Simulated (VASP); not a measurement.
# TiAl3 in VASP: single point with PBE+D3(BJ)

Aim: the single point of TiAl3 with PBE+D3(BJ).

All numbers are computed with VASP 6.6.1; they aren't measurements. Logs are shortened: lines on timing, memory, paths and dates and some standing lists are left out, and cuts for length are marked.

## (1) The cell of the first run

The cell holds a slab with vacuum, 8 atoms: a = 5.024 Å, b = 5.024 Å, c = 21.119 Å, α = 90.00°, β = 90.00°, γ = 64.55°.

## (2) Single point, PBE+D3(BJ)

Input file INCAR:

```
ALGO     = Normal         # electronic algorithm
DIPOL    = 0.5 0.5 0.287
EDIFF    = 1E-6           # SCF threshold, eV
ENCUT    = 400            # plane-wave cutoff, eV
GGA      = PE             # functional
GGA_COMPAT= False        
IDIPOL   = 3            
ISIF     = 2              # what is computed and relaxed
ISMEAR   = 0              # smearing method
IVDW     = 12             # dispersion correction
LASPH    = True           # aspherical terms in the spheres
LCHARG   = False          # write CHGCAR
LDIPOL   = True         
LREAL    = False          # projectors in reciprocal space
LWAVE    = False          # write WAVECAR
NBANDS   = 31             # bands
NELM     = 120            # most SCF steps
NELMDL   = -8           
PREC     = Accurate       # precision mode
SIGMA    = 0.1            # smearing width, eV
```

Input file KPOINTS:

```
k-points
0
Gamma
  6 6 1
```

Input file POSCAR:

```
TiAl3
1.0
    5.0241861186      0.0000000000      0.0000000000
    2.1588814521      4.5367033219      0.0000000000
    0.0000000000      0.0000000000     21.1187108560
Al Ti
6 2
Direct
    0.5000000000      0.0000000000      0.1894055005
    0.0000000000      0.5000000000      0.1894055005
    0.0000000000      0.0000000000      0.2529248242
    0.0000000000      0.5000000000      0.3208670846
    0.5000000000      0.0000000000      0.3208670846
    0.5000000000      0.5000000000      0.3844321233
    0.5000000000      0.5000000000      0.2529248242
    0.0000000000      0.0000000000      0.3814981845
```

Potentials or basis: VASP PAW PBE potentials, release 64 (Al, Ti_sv).

Started as:

```sh
$ cat potpaw_PBE.64/Al/POTCAR potpaw_PBE.64/Ti_sv/POTCAR > POTCAR
$ mpirun -np 1 vasp_std > vasp.out
```

OUTCAR:

```text
EDIFF = 1E-6
   ENCUT = 400
   GGA = PE
   ISIF = 2
   ISMEAR = 0
   IVDW = 12
   LASPH = True
   LREAL = False
   NELM = 120
   NELMDL = -8
   PREC = Accurate
 IVDW          = 12

 ion  position               nearest neighbor table
   1  0.500  0.000  0.189-   2 2.68   2 2.68   5 2.78   3 2.85   3 2.85   7 2.85   7 2.85
   2  0.000  0.500  0.189-   1 2.68   1 2.68   4 2.78   7 2.85   7 2.85   3 2.85   3 2.85
   3  0.000  0.000  0.253-   7 2.68   7 2.68   8 2.72   1 2.85   1 2.85   2 2.85   2 2.85   5 2.89
                             5 2.89   4 2.89   4 2.89
   4  0.000  0.500  0.321-   5 2.68   5 2.68   2 2.78   8 2.82   8 2.82   6 2.85   6 2.85   7 2.89
                             7 2.89   3 2.89   3 2.89
   5  0.500  0.000  0.321-   4 2.68   4 2.68   1 2.78   8 2.82   8 2.82   6 2.85   6 2.85   3 2.89
                             3 2.89   7 2.89   7 2.89
   6  0.500  0.500  0.384-   8 2.68   8 2.68   7 2.78   4 2.85   4 2.85   5 2.85   5 2.85
   7  0.500  0.500  0.253-   3 2.68   3 2.68   6 2.78   2 2.85   2 2.85   1 2.85   1 2.85   4 2.89
                             4 2.89   5 2.89   5 2.89
   8  0.000  0.000  0.381-   6 2.68   6 2.68   3 2.72   5 2.82   5 2.82   4 2.82   4 2.82

  LATTYP: Found a base centered orthorhombic cell.
 ALAT       =     5.3657849251
 B/A-ratio  =     1.5833231889
 C/A-ratio  =     3.9358101658

  Lattice vectors:

 A1 = (  -2.1588814521,  -4.5367033219,   0.0000000000)
 A2 = (   5.0241861186,   0.0000000000,   0.0000000000)
 A3 = (   0.0000000000,   0.0000000000,  21.1187108560)

Analysis of symmetry for initial positions (statically):
=====================================================================
 Subroutine PRICEL returns:
 Original cell was already a primitive cell.

 Routine SETGRP: Setting up the symmetry group for a
 base centered orthorhombic supercell.

 Subroutine GETGRP returns: Found  4 space group operations
 (whereof  4 operations were pure point group operations)
 out of a pool of  8 trial point group operations.

The static configuration has the point symmetry C_2v.

Analysis of symmetry for dynamics (positions and initial velocities):
=====================================================================
 Subroutine PRICEL returns:
 Original cell was already a primitive cell.

 Routine SETGRP: Setting up the symmetry group for a
 base centered orthorhombic supercell.

 Subroutine GETGRP returns: Found  4 space group operations
 (whereof  4 operations were pure point group operations)
 out of a pool of  8 trial point group operations.

The dynamic configuration has the point symmetry C_2v.

 Subroutine INISYM returns: Found  4 space group operations
 (whereof  4 operations are pure point group operations),
 and found     1 'primitive' translations

----------------------------------------------------------------------------------------

                                     Primitive cell

  volume of cell :     481.3639

  direct lattice vectors                    reciprocal lattice vectors
     5.024186119  0.000000000  0.000000000     0.199037212 -0.094715858  0.000000000
     2.158881452  4.536703322  0.000000000     0.000000000  0.220424376  0.000000000
     0.000000000  0.000000000 21.118710856     0.000000000  0.000000000  0.047351375

  length of vectors
     5.024186119  5.024186119 21.118710856     0.220424376  0.220424376  0.047351375

  position of ions in fractional coordinates (direct lattice)
     0.500000000  0.000000000  0.189405501
     0.000000000  0.500000000  0.189405501
     0.000000000  0.000000000  0.252924824
     0.000000000  0.500000000  0.320867085
     0.500000000  0.000000000  0.320867085
     0.500000000  0.500000000  0.384432123
     0.500000000  0.500000000  0.252924824
     0.000000000  0.000000000  0.381498185

  ion indices of the primitive-cell ions
   primitive index   ion index
                 1           1
                 2           2
                 3           3
                 4           4
                 5           5
                 6           6
                 7           7
                 8           8

----------------------------------------------------------------------------------------

 KPOINTS: k-points

Automatic generation of k-mesh.
 Grid dimensions read from file:
 generate k-points for:    6    6    1

 Generating k-lattice:

  Cartesian coordinates                     Fractional coordinates (reciprocal lattice)
     0.033172869 -0.015785976  0.000000000     0.166666667  0.000000000  0.000000000
     0.000000000  0.036737396  0.000000000     0.000000000  0.166666667  0.000000000
     0.000000000  0.000000000  0.047351375     0.000000000  0.000000000  1.000000000

  Length of vectors
     0.036737396  0.036737396  0.047351375

  Shift w.r.t. Gamma in fractional coordinates (k-lattice)
     0.000000000  0.000000000  0.000000000

 Subroutine IBZKPT returns following result:
 ===========================================

 Found     13 irreducible k-points:

 Following reciprocal coordinates:
            Coordinates               Weight
  0.000000  0.000000  0.000000      1.000000
  0.166667  0.000000  0.000000      4.000000
  0.333333  0.000000  0.000000      4.000000
  0.500000  0.000000  0.000000      2.000000
  0.166667  0.166667  0.000000      2.000000
  0.333333  0.166667  0.000000      4.000000
  0.500000  0.166667  0.000000      4.000000
 -0.333333  0.166667  0.000000      4.000000
 -0.166667  0.166667  0.000000      2.000000
  0.333333  0.333333  0.000000      2.000000
  0.500000  0.333333  0.000000      4.000000
 -0.333333  0.333333  0.000000      2.000000
  0.500000  0.500000  0.000000      1.000000
   k-points           NKPTS =     13   k-points in BZ     NKDIM =     13   number of bands    NBANDS=     31
   number of dos      NEDOS =    301   number of ions     NIONS =      8
   total plane-waves  NPLWV = 181440
   dimension x,y,z NGX =    36 NGY =   36 NGZ =  140
   dimension x,y,z NGXF=    72 NGYF=   72 NGZF=  280
   ions per type =               6   2
   NGX,Y,Z   is equivalent  to a cutoff of  11.91, 11.91, 11.02 a.u.
   NGXF,Y,Z  is equivalent  to a cutoff of  23.82, 23.82, 22.04 a.u.
 SYSTEM =  unknown system
   PREC   = accura    normal or accurate (medium, high low for compatibility)
   ISTART =      0    job   : 0-new  1-cont  2-samecut
   ICHARG =      2    charge: 1-file 2-atom 10-const
   ISPIN  =      1    spin polarized calculation?
   LNONCOLLINEAR =      F non collinear calculations
   LSORBIT =      F    spin-orbit coupling
   LASPH  =      T    aspherical Exc in radial PAW
   ENCUT  =  400.0 eV  29.40 Ry    5.42 a.u.   8.19  8.19 34.44*2*pi/ulx,y,z
   NELM   =    120;   NELMIN=  2; NELMDL= -8     # of ELM steps
   EDIFF  = 0.1E-05   stopping-criterion for ELM
   LREAL  =      F    real-space projection
   EDIFFG = 0.1E-04   stopping-criterion for IOM
   NSW    =      0    number of steps for IOM
   IBRION =     -1    ionic relax: 0-MD 1-quasi-New 2-CG
   NFREE  =      0    steps in history (QN), initial steepest desc. (CG)
   ISIF   =      2    stress and relaxation
   ISYM   =      2    0-nonsym 1-usesym 2-fastsym
   POTIM  = 0.5000    time-step for ionic-motion
   TEBEG  =    0.0;   TEEND  =   0.0 temperature during run
   PSTRESS=    0.0 pullay stress
   NELECT =      42.0000    total number of electrons
   NUPDOWN=      -1.0000    fix difference up-down
   EMIN   =  10.00;   EMAX   =-10.00  energy-range for DOS
   EFERMI =   0.00;   METHOD = LEGACY
   ISMEAR =     0;   SIGMA  =   0.10  broadening in eV -4-tet -1-fermi 0-gaus
   EFERMI_NEDOS =   21; number of points for ismear=-14 and -15
   IALGO  =     38    algorithm
   IMIX   =      4    mixing-type and parameters
     AMIX     =   0.40;   BMIX     =  1.00
     AMIX_MAG =   1.60;   BMIX_MAG =  1.00
  volume/ion in A,a.u.               =      60.17       406.05
  Fermi-wavevector in a.u.,A,eV,Ry     =   0.726106  1.372142  7.173401  0.527230
  Thomas-Fermi vector in A             =   1.816996
   LORBIT       =      0    0 simple, 1 ext, 2 COOP (PROOUT), +10 PAW based schemes
   GGA     = PE    functional components
   LHFCALC =     F    Hartree Fock is set to
   AEXX    =    0.0000 exact exchange contribution
   IVDW    =    12    specifies the selected vdW correction
   LEPSILON=     F    determine dielectric tensor
   LRPA    =     F    only Hartree local field effects (RPA)
 non-spin polarized calculation
 Gauss-broadening in eV      SIGMA  =   0.10
  energy-cutoff  :      400.00
  volume of cell :      481.36
 maximum number of plane-waves:      8780
 NGX is ok and might be reduce to    36

 dipolmoment           0.000000      0.000000      0.196899 electrons x Angstroem

 number of electron      41.9999993 magnetization

 dipolmoment           0.000000      0.000000     -0.027151 electrons x Angstroem

 Free energy of the ion-electron system (eV)
  ---------------------------------------------------
  ext. energy  EPLUGINS =         0.00000000
  ---------------------------------------------------
  free energy    TOTEN  =       -36.09583193 eV

  energy without entropy =      -36.05492051  energy(sigma->0) =      -36.07537622

 E-fermi :  -0.7505     XC(G=0):  -3.8313

 val. band max:       -0.7785272263   @ k =   0.5000   0.1667   0.0000
 cond. band min:      -0.7350519653   @ k =   0.3333   0.3333   0.0000
 fundamental gap:      0.0434752610
 Fermi energy:        -0.7504936097

 k-point     1 :       0.0000    0.0000    0.0000
  band No.  band energies     occupation
      1     -57.7406      2.00000
      2     -57.3124      2.00000
      3     -34.2023      2.00000
      4     -34.0287      2.00000
      5     -33.8559      2.00000
      6     -33.6859      2.00000
[... 23 lines left out ...]
     30       1.7614      0.00000
     31       2.0729      0.00000

 k-point     2 :       0.1667    0.0000    0.0000
  band No.  band energies     occupation
      1     -57.7406      2.00000
      2     -57.3124      2.00000
      3     -34.2023      2.00000
      4     -34.0288      2.00000
      5     -33.8562      2.00000
      6     -33.6858      2.00000
[... 23 lines left out ...]
     30       2.1502      0.00000
     31       2.3003      0.00000

 k-point     3 :       0.3333    0.0000    0.0000
  band No.  band energies     occupation
      1     -57.7405      2.00000
      2     -57.3123      2.00000
      3     -34.2023      2.00000
      4     -34.0291      2.00000
      5     -33.8569      2.00000
      6     -33.6857      2.00000
[... 23 lines left out ...]
     30       2.0759      0.00000
     31       2.4932      0.00000

 k-point     4 :       0.5000    0.0000    0.0000
  band No.  band energies     occupation
      1     -57.7406      2.00000
      2     -57.3124      2.00000
      3     -34.2022      2.00000
      4     -34.0293      2.00000
      5     -33.8572      2.00000
      6     -33.6856      2.00000
[... 261 lines left out ...]
     30       2.2946      0.00000
     31       2.5488      0.00000

 k-point    12 :      -0.3333    0.3333    0.0000
  band No.  band energies     occupation
      1     -57.7406      2.00000
      2     -57.3123      2.00000
      3     -34.2022      2.00000
      4     -34.0295      2.00000
      5     -33.8570      2.00000
      6     -33.6856      2.00000
[... 23 lines left out ...]
     30       2.0031      0.00000
     31       2.7221      0.00000

 k-point    13 :       0.5000    0.5000    0.0000
  band No.  band energies     occupation
      1     -57.7406      2.00000
      2     -57.3124      2.00000
      3     -34.2021      2.00000
      4     -34.0298      2.00000
      5     -33.8563      2.00000
      6     -33.6857      2.00000
[... 23 lines left out ...]
     30       2.3919      0.00000
     31       2.5128      0.00000

------------------------ aborting loop because EDIFF is reached ----------------------------------------

 vacuum level on the upper side and lower side of the slab       (xc-potential included)        -0.198         0.009

 Edisp (eV)   -1.98004

 E8    (eV) :    -0.9519

  FORCE on cell =-STRESS in cart. coord.  units (eV):
  Direction    XX          YY          ZZ          XY          YZ          ZX
  --------------------------------------------------------------------------------------
  -------------------------------------------------------------------------------------
  Total      -4.79927    -3.22002    -1.52023    -1.65933     0.00000     0.00000
  in kB     -15.97395   -10.71757    -5.05995    -5.52292     0.00000     0.00000
  external pressure =      -10.58 kB  Pullay stress =        0.00 kB

 VOLUME and BASIS-vectors are now :
 -----------------------------------------------------------------------------
  energy-cutoff  :      400.00
  volume of cell :      481.36
      direct lattice vectors                 reciprocal lattice vectors
     5.024186119  0.000000000  0.000000000     0.199037212 -0.094715858  0.000000000
     2.158881452  4.536703322  0.000000000     0.000000000  0.220424376  0.000000000
     0.000000000  0.000000000 21.118710856     0.000000000  0.000000000  0.047351375

 POSITION                                       TOTAL-FORCE (eV/Angst)
 -----------------------------------------------------------------------------------
      2.51209      0.00000      4.00000         0.000000      0.000000      0.517495
      1.07944      2.26835      4.00000        -0.000000      0.000000      0.517495
      0.00000      0.00000      5.34145        -0.000000      0.000000     -0.586948
      1.07944      2.26835      6.77630        -0.000000      0.000000      0.020637
      2.51209      0.00000      6.77630        -0.000000      0.000000      0.020637
      3.59153      2.26835      8.11871        -0.000000      0.000000     -0.033893
      3.59153      2.26835      5.34145        -0.000000      0.000000     -0.487020
      0.00000      0.00000      8.05675        -0.000000      0.000000      0.031596
 -----------------------------------------------------------------------------------
    total drift:                                0.000000      0.000000     -0.001540

  FREE ENERGIE OF THE ION-ELECTRON SYSTEM (eV)
  ---------------------------------------------------
  free  energy   TOTEN  =       -38.0758755864 eV

  energy  without entropy=      -38.0349641735  energy(sigma->0) =      -38.05541988

 vacuum level on the upper side and lower side of the slab         3.125         3.340
```

It took 5.7 min on 1 thread of Intel Xeon 8481C, shared host; peak memory 0.5 GiB.

What came out:

```yaml
Free_energy: -38.0759 eV
Largest_force: 0.587 eV/Å
Band_gap_on_the_k_mesh: zero (bands 21 and 22 overlap by 0.38 eV)
Dispersion_energy_per_atom: -0.248 eV
```

Forces in eV/Å, atoms in the order of the input:
```
Al   0.000  0.000  0.517
Al   0.000  0.000  0.517
Al   0.000  0.000 -0.587
Al   0.000  0.000  0.021
Al   0.000  0.000  0.021
Al   0.000  0.000 -0.034
Ti   0.000  0.000 -0.487
Ti   0.000  0.000  0.032
```

The gap in the log of VASP goes by the Fermi energy; the results here count the filled bands.